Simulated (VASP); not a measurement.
# Pb (Fd-3m) in VASP: further runs, part 2 of 2

VASP 6.6.1.

## 3. Vibrations by perturbation theory, PBEsol

The input, INCAR:

```
SYSTEM = Pb
PREC = Accurate
ENCUT = 520
EDIFF = 1E-8
ISMEAR = -1
SIGMA = 0.05
LREAL = .FALSE.
LASPH = .TRUE.
NELM = 80
ALGO = Normal
ISIF = 2
LWAVE = .FALSE.
LCHARG = .TRUE.
GGA = PS
NBANDS = 21
IBRION = 8
NSW = 1
```

The input, KPOINTS:

```
regular mesh
0
G
  6 6 6
  0 0 0
```

The input, POSCAR:

```
Pb
1.0
    0.0000000000      3.4390000555      3.4390000555
    3.4390000555      0.0000000000      3.4390000555
    3.4390000555      3.4390000555      0.0000000000
Pb
2
Direct
    0.2500000000      0.2500000000      0.2500000000
    0.0000000000      0.0000000000      0.0000000000
```

Potentials or basis: VASP PAW PBE potentials, release 64 (Pb_d).

Command:

```bash
cat potpaw_PBE.64/Pb_d/POTCAR > POTCAR
mpirun -np 1 vasp_std > vasp.out
```

OUTCAR:

```text
SYSTEM = Pb
   PREC = Accurate
   ENCUT = 520
   EDIFF = 1E-8
   ISMEAR = -1
   LREAL = .FALSE.
   LASPH = .TRUE.
   NELM = 80
   ISIF = 2
   GGA = PS
   IBRION = 8
   NSW = 1

 ion  position               nearest neighbor table
   1  0.250  0.250  0.250-   2 2.98   2 2.98   2 2.98   2 2.98
   2  0.000  0.000  0.000-   1 2.98   1 2.98   1 2.98   1 2.98

  LATTYP: Found a face centered cubic cell.
 ALAT       =     6.8780001110

  Lattice vectors:

 A1 = (   0.0000000000,   3.4390000555,   3.4390000555)
 A2 = (   3.4390000555,   0.0000000000,   3.4390000555)
 A3 = (   3.4390000555,   3.4390000555,   0.0000000000)

Analysis of symmetry for initial positions (statically):
=====================================================================
 Subroutine PRICEL returns:
 Original cell was already a primitive cell.

 Routine SETGRP: Setting up the symmetry group for a
 face centered cubic supercell.

 Subroutine GETGRP returns: Found 48 space group operations
 (whereof 24 operations were pure point group operations)
 out of a pool of 48 trial point group operations.

The static configuration has the point symmetry T_d .
 The point group associated with its full space group is O_h .

Analysis of symmetry for dynamics (positions and initial velocities):
=====================================================================
 Subroutine PRICEL returns:
 Original cell was already a primitive cell.

 Routine SETGRP: Setting up the symmetry group for a
 face centered cubic supercell.

 Subroutine GETGRP returns: Found 48 space group operations
 (whereof 24 operations were pure point group operations)
 out of a pool of 48 trial point group operations.

The dynamic configuration has the point symmetry T_d .
 The point group associated with its full space group is O_h .

 Subroutine INISYM returns: Found 48 space group operations
 (whereof 24 operations are pure point group operations),
 and found     1 'primitive' translations

----------------------------------------------------------------------------------------

                                     Primitive cell

  volume of cell :      81.3442

  direct lattice vectors                    reciprocal lattice vectors
     0.000000000  3.439000056  3.439000056    -0.145391100  0.145391100  0.145391100
     3.439000056  0.000000000  3.439000056     0.145391100 -0.145391100  0.145391100
     3.439000056  3.439000056  0.000000000     0.145391100  0.145391100 -0.145391100

  length of vectors
     4.863480519  4.863480519  4.863480519     0.251824772  0.251824772  0.251824772

  position of ions in fractional coordinates (direct lattice)
     0.250000000  0.250000000  0.250000000
     0.000000000  0.000000000  0.000000000

  ion indices of the primitive-cell ions
[... 109 lines left out ...]
  ext. energy  EPLUGINS =         0.00000000
  ---------------------------------------------------
  free energy    TOTEN  =        -7.33749732 eV

  energy without entropy =       -7.32919382  energy(sigma->0) =       -7.33334557

 E-fermi :   4.0834     XC(G=0):  -8.6171

 val. band max:        4.0735478282   @ k =   0.1667   0.0000   0.0000
 cond. band min:       4.1544278508   @ k =   0.1667   0.0000   0.0000
 fundamental gap:      0.0808800226
 Fermi energy:         4.0833545988

 k-point     1 :       0.0000    0.0000    0.0000
  band No.  band energies     occupation
      1     -12.9614      2.00000
      2     -12.9614      2.00000
      3     -12.9614      2.00000
      4     -12.8832      2.00000
      5     -12.8832      2.00000
      6     -12.4505      2.00000
[... 373 lines left out ...]
     20      12.7176      0.00000
     21      13.8981      0.00000

------------------------ aborting loop because EDIFF is reached ----------------------------------------

  FORCE on cell =-STRESS in cart. coord.  units (eV):
  Direction    XX          YY          ZZ          XY          YZ          ZX
  --------------------------------------------------------------------------------------
  -------------------------------------------------------------------------------------
  Total        0.2397960      0.2397960      0.2397960     -0.0000000      0.0000000     -0.0000000
  in kB        4.7230875      4.7230875      4.7230875     -0.0000000      0.0000000     -0.0000000
  external PRESSURE =       4.7230875 kB  Pullay stress =       0.0000000 kB

 VOLUME and BASIS-vectors are now :
 -----------------------------------------------------------------------------
  energy-cutoff  :      520.00
  volume of cell :       81.34
      direct lattice vectors                 reciprocal lattice vectors
     0.000000000  3.439000056  3.439000056    -0.145391100  0.145391100  0.145391100
     3.439000056  0.000000000  3.439000056     0.145391100 -0.145391100  0.145391100
     3.439000056  3.439000056  0.000000000     0.145391100  0.145391100 -0.145391100

 POSITION                                       TOTAL-FORCE (eV/Angst)
 -----------------------------------------------------------------------------------
      1.71950      1.71950      1.71950         0.000000     -0.000000     -0.000000
      0.00000      0.00000      0.00000        -0.000000      0.000000      0.000000
 -----------------------------------------------------------------------------------
    total drift:                                0.000000      0.000000      0.000000

  FREE ENERGIE OF THE ION-ELECTRON SYSTEM (eV)
  ---------------------------------------------------
  free  energy   TOTEN  =        -7.3374973244 eV

  energy  without entropy=       -7.3291938211  energy(sigma->0) =       -7.33334557

[... ionic steps 2 to 3 ...]

--------------------------------------- Ionic step        4  -------------------------------------------

 Free energy of the ion-electron system (eV)
  ---------------------------------------------------
  ---------------------------------------------------
  free energy    TOTEN  =        -0.33692037 eV

  energy without entropy =       -0.33692037

------------------------ aborting loop because EDIFF is reached ----------------------------------------

 INTERNAL STRAIN TENSOR  FOR ION    1  DIRECTION 1   (eV/Angst):
 -----------------------------------------------------------------------------
     0.01573  0.00000  0.00000
     0.00000 -0.00567 -6.37526
     0.00000 -6.37526 -0.00567

 INTERNAL STRAIN TENSOR FOR ION    2 for displacements in x,y,z  (eV/Angst):
          X           Y           Z          XY          YZ          ZX
  --------------------------------------------------------------------------------
  x    -0.00000     0.00000     0.00000     0.00000     6.37526     0.00000
  y     0.00000    -0.00000     0.00000     0.00000     0.00000     6.37526
  z     0.00000     0.00000    -0.00000     6.37526     0.00000     0.00000

 SECOND DERIVATIVES (NOT SYMMETRIZED)
 ------------------------------------
               1X          1Y          1Z          2X          2Y          2Z
  1X    -4.046703    0.000000    0.000000    4.046703    0.000000    0.000000
  1Y     0.000000   -4.046703    0.000000    0.000000    4.046703    0.000000
  1Z     0.000000    0.000000   -4.046703    0.000000    0.000000    4.046703
  2X     4.046703    0.000000    0.000000   -4.046703    0.000000    0.000000
  2Y     0.000000    4.046703    0.000000    0.000000   -4.046703    0.000000
  2Z     0.000000    0.000000    4.046703    0.000000    0.000000   -4.046703

 Eigenvectors and eigenvalues of the dynamical matrix
 ----------------------------------------------------

   1 f  =    3.089737 THz    19.413391 2PiTHz  103.062539 cm-1    12.778121 meV
             X         Y         Z           dx          dy          dz
      1.719500  1.719500  1.719500     0.000000   -0.707107    0.000000
      0.000000  0.000000  0.000000     0.000000    0.707107    0.000000
[... 21 lines left out ...]
   6 f  =    0.000000 THz     0.000000 2PiTHz    0.000000 cm-1     0.000000 meV
             X         Y         Z           dx          dy          dz
      1.719500  1.719500  1.719500     0.000000    0.000000    0.707107
      0.000000  0.000000  0.000000     0.000000    0.000000    0.707107

--------------------------------------------------------------------------------------------------------

 ELASTIC MODULI CONTR FROM IONIC RELAXATION (kBar)
 Direction    XX          YY          ZZ          XY          YZ          ZX
 --------------------------------------------------------------------------------
 XX          -0.0000      0.0000      0.0000     -0.0000      0.0000     -0.0000
 YY           0.0000     -0.0000     -0.0000     -0.0000     -0.0000      0.0000
 ZZ           0.0000     -0.0000     -0.0000      0.0000     -0.0000     -0.0000
 XY          -0.0000     -0.0000      0.0000   -197.8235      0.0000      0.0000
 YZ           0.0000     -0.0000     -0.0000      0.0000   -197.8235      0.0000
 ZX          -0.0000      0.0000     -0.0000      0.0000      0.0000   -197.8235
 --------------------------------------------------------------------------------
```

It took 64 s on 1 thread of Intel Xeon 6975P-C (Granite Rapids), shared host; peak memory 0.33 GiB.

Results:

```
Highest phonon frequency at Γ : 103 cm⁻¹
```

Phonon frequencies in cm⁻¹ (negative: imaginary):
| q point | frequencies |
| --- | --- |
| (0.000, 0.000, 0.000) | 0 0 0 103 103 103 |

Caveat: the PAW data sets were made with another functional, which shifts forces and pressure a little; spin-orbit coupling is left out, which moves the levels of the heavy elements.

## 4. Elastic constants, PBEsol

The input, INCAR:

```
SYSTEM = Pb
PREC = Accurate
ENCUT = 600
EDIFF = 1E-8
ISMEAR = -1
SIGMA = 0.05
LREAL = .False.
LASPH = .True.
NELM = 100
ALGO = Normal
ISIF = 3
LWAVE = .False.
LCHARG = .False.
GGA = PS
NBANDS = 21
IBRION = 6
NFREE = 2
POTIM = 0.015
NSW = 1
```

The input, KPOINTS:

```
Automatic mesh
0
Gamma
  6 6 6
  0 0 0
```

POSCAR is that of step 3.

Potentials or basis: VASP PAW PBE potentials, release 64 (Pb_d).

Command:

```bash
cat potpaw_PBE.64/Pb_d/POTCAR > POTCAR
mpirun -np 1 vasp_std > vasp.out
```

OUTCAR:

```text
SYSTEM = Pb
   PREC = Accurate
   ENCUT = 600
   EDIFF = 1E-8
   ISMEAR = -1
   LREAL = .False.
   LASPH = .True.
   NELM = 100
   ISIF = 3
   GGA = PS
   IBRION = 6
   NFREE = 2
   POTIM = 0.015
   NSW = 1

 ion  position               nearest neighbor table
   1  0.250  0.250  0.250-   2 2.98   2 2.98   2 2.98   2 2.98
   2  0.000  0.000  0.000-   1 2.98   1 2.98   1 2.98   1 2.98

  LATTYP: Found a face centered cubic cell.
 ALAT       =     6.8780001110

  Lattice vectors:

 A1 = (   0.0000000000,   3.4390000555,   3.4390000555)
 A2 = (   3.4390000555,   0.0000000000,   3.4390000555)
 A3 = (   3.4390000555,   3.4390000555,   0.0000000000)

Analysis of symmetry for initial positions (statically):
=====================================================================
 Subroutine PRICEL returns:
 Original cell was already a primitive cell.

 Routine SETGRP: Setting up the symmetry group for a
 face centered cubic supercell.

 Subroutine GETGRP returns: Found 48 space group operations
 (whereof 24 operations were pure point group operations)
 out of a pool of 48 trial point group operations.

The static configuration has the point symmetry T_d .
 The point group associated with its full space group is O_h .

Analysis of symmetry for dynamics (positions and initial velocities):
[... 934 lines left out ...]
  Total        0.2649624      0.2677992      0.2677992      0.0000000      0.0976606      0.0000000
  in kB        5.2187725      5.2746468      5.2746468      0.0000000      1.9235493      0.0000000
  external PRESSURE =       5.2560220 kB  Pullay stress =       0.0000000 kB
[... 17 lines left out ...]
  FREE ENERGIE OF THE ION-ELECTRON SYSTEM (eV)
  ---------------------------------------------------
  free  energy   TOTEN  =        -7.3372982271 eV

  energy  without entropy=       -7.3290401483  energy(sigma->0) =       -7.33316919

 INTERNAL STRAIN TENSORS FROM STRAINED CELLS
 ============================================

 INTERNAL STRAIN TENSOR FOR ION    1 for displacements in x,y,z  (eV/Angst):
          X           Y           Z          XY          YZ          ZX
  --------------------------------------------------------------------------------
  x    -0.00000     0.00000    -0.00000     0.00000    -6.51289     0.00000
  y     0.00000    -0.00000    -0.00000     0.00000    -0.00000    -6.51706
  z     0.00000     0.00000     0.00000    -6.51468    -0.00000     0.00000

 INTERNAL STRAIN TENSORS FROM DISPLACED ATOMS
 ============================================

 INTERNAL STRAIN TENSOR FOR ION    1 for displacements in x,y,z  (eV/Angst):
          X           Y           Z          XY          YZ          ZX
  --------------------------------------------------------------------------------
  x    -0.00000     0.00000     0.00000     0.00000    -6.50985     0.00000
  y    -0.00000    -0.00000    -0.00000     0.00000     0.00000    -6.50985
  z     0.00000     0.00000    -0.00000    -6.50985     0.00000     0.00000

 INTERNAL STRAIN TENSOR FOR ION    2 for displacements in x,y,z  (eV/Angst):
          X           Y           Z          XY          YZ          ZX
  --------------------------------------------------------------------------------
  x     0.00000    -0.00000    -0.00000     0.00000     6.50985     0.00000
  y     0.00000     0.00000     0.00000     0.00000     0.00000     6.50985
  z    -0.00000    -0.00000     0.00000     6.50985     0.00000     0.00000

 Eigenvectors and eigenvalues of the dynamical matrix
 ----------------------------------------------------

   1 f  =    3.077320 THz    19.335370 2PiTHz  102.648338 cm-1    12.726766 meV
             X         Y         Z           dx          dy          dz
      1.719500  1.719500  1.719500     0.000000   -0.707107    0.000000
      0.000000  0.000000  0.000000     0.000000    0.707107    0.000000
[... 21 lines left out ...]
   6 f  =    0.000000 THz     0.000000 2PiTHz    0.000000 cm-1     0.000000 meV
             X         Y         Z           dx          dy          dz
      1.719500  1.719500  1.719500     0.000000    0.000000    0.707107
      0.000000  0.000000  0.000000     0.000000    0.000000    0.707107

--------------------------------------------------------------------------------------------------------

 ELASTIC MODULI CONTR FROM IONIC RELAXATION (kBar)
 Direction    XX          YY          ZZ          XY          YZ          ZX
 --------------------------------------------------------------------------------
 XX          -0.0000     -0.0000      0.0000      0.0000     -0.0000     -0.0000
 YY          -0.0000     -0.0000     -0.0000      0.0000      0.0000     -0.0000
 ZZ           0.0000     -0.0000     -0.0000     -0.0000      0.0000     -0.0000
 XY           0.0000      0.0000     -0.0000   -207.9324      0.0000      0.0000
 YZ          -0.0000      0.0000      0.0000      0.0000   -207.9324      0.0000
 ZX          -0.0000     -0.0000     -0.0000      0.0000      0.0000   -207.9324
 --------------------------------------------------------------------------------

 TOTAL ELASTIC MODULI (kBar)
 Direction    XX          YY          ZZ          XY          YZ          ZX
 --------------------------------------------------------------------------------
 XX         344.3650    316.4186    316.4186      0.0000     -0.0000     -0.0000
 YY         316.4186    344.3650    316.4186      0.0000      0.0000     -0.0000
 ZZ         316.4186    316.4186    344.3650     -0.0000      0.0000      0.0000
 XY           0.0000      0.0000     -0.0000    113.3830      0.0000      0.0000
 YZ          -0.0000      0.0000      0.0000      0.0000    113.3830      0.0000
 ZX          -0.0000     -0.0000      0.0000      0.0000      0.0000    113.3830
 --------------------------------------------------------------------------------
```

OSZICAR:

```text
N       E                     dE             d eps       ncg     rms          rms(c)
DAV:   1     0.302487807891E+03    0.30249E+03   -0.14688E+04   672   0.161E+03
[... 193 lines left out ...]
DAV:   4    -0.733730071205E+01    0.42321E-04   -0.32713E-04  2717   0.263E-01    0.977E-03
DAV:   5    -0.733729823650E+01    0.24756E-05   -0.23929E-05  2840   0.616E-02    0.269E-03
DAV:   6    -0.733729815407E+01    0.82426E-07   -0.14135E-06  2980   0.133E-02    0.764E-04
DAV:   7    -0.733729822203E+01   -0.67957E-07   -0.98439E-08  2520   0.390E-03    0.167E-04
DAV:   8    -0.733729823778E+01   -0.15749E-07   -0.10275E-08  1628   0.108E-03    0.109E-04
DAV:   9    -0.733729822512E+01    0.12655E-07   -0.45028E-09  1331   0.988E-04    0.396E-05
DAV:  10    -0.733729822706E+01   -0.19372E-08   -0.12642E-09  1221   0.455E-04
  15 F= -.73372982E+01 E0= -.73331692E+01  d E =-.825808E-02
```

Run time: 8.3 min. Hardware: 1 thread of Intel Xeon 6975P-C (Granite Rapids), shared host; peak memory 0.37 GiB.

What came out:

| Property | Result |
| --- | --- |
| Elastic constants C11, C12, C44 | 35, 32, 11 GPa |
| Voigt bulk modulus | 33 GPa |
| Highest phonon frequency at Γ | 103 cm⁻¹ |

Phonon frequencies in cm⁻¹ (negative: imaginary):
```
              q point        frequencies
(0.000, 0.000, 0.000)  0 0 0 103 103 103
```

Elastic tensor in Voigt notation (GPa, in the Cartesian axes of the cell as first typed):
```
35 32 32  0  0  0
32 35 32  0  0  0
32 32 35  0  0  0
 0  0  0 11  0  0
 0  0  0  0 11  0
 0  0  0  0  0 11
```

Clamped-ion elastic tensor (GPa):
```
35 32 32  0  0  0
32 35 32  0  0  0
32 32 35  0  0  0
 0  0  0 32  0  0
 0  0  0  0 32  0
 0  0  0  0  0 32
```

Note on the elastic constants: the cell is under a pressure of 0.52 GPa, the mean of the first three numbers on OUTCAR's first "in kB" line. That line isn't among those quoted here. With IBRION = 6, VASP's tables follow a convention in which the nine constants of the upper-left block (C11, C12, …, C33) lack the cell's pressure, while stability, moduli and sound speeds follow from the slopes of stress against strain, which include it. So 0.52 GPa was added to those nine, and the others, such as C44, are unchanged. That makes C11 35 GPa in place of 34. The table in the OUTCAR excerpt is as VASP printed it.

Caveat: the PAW data sets were made with another functional, which shifts forces and pressure a little; spin-orbit coupling is left out, which moves the levels of the heavy elements.
